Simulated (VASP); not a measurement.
Sn, 1 atom in the cell. The structure is cubic, space group Im-3m (No. 229). Conventional cell: a = 3.806 Å, b = 3.806 Å, c = 3.806 Å, α = 90.00°, β = 90.00°, γ = 90.00°. Within 4.3 Å of Sn (site symmetry m-3m) lie 14 Sn at 3.30 to 3.81 Å. 

```yaml
Program: VASP 6.6.1
Task: single point
Functional: r2SCAN
Potentials_or_basis: VASP PAW PBE potentials, release 64 (Sn_d)
Cutoff: 550 eV
k_mesh: 15 × 15 × 15
Occupations: fermi-dirac, width 0.03 eV
Spin: no spin polarisation
Dipole_correction: no
Further_INCAR_settings: ALGO = Normal; EDIFF = 1e-06; NBANDS = 13
```

Potentials or basis: VASP PAW PBE potentials, release 64 (Sn_d).

Command:

```console
$ cat potpaw_PBE.64/Sn_d/POTCAR > POTCAR
$ cp INCAR.step1 INCAR
$ mpirun -np 1 vasp_std > vasp.out
$ cp INCAR.step2 INCAR
$ mpirun -np 1 vasp_std > vasp.out
```

Hardware: 1 thread of Intel Xeon 8259CL, on a shared host.

Estimate the wall time of this run.

Run time: 5.1 min on 1 thread of Intel Xeon 8259CL, with other jobs on the host, peak memory 0.19 GiB. Counts: k points 120.
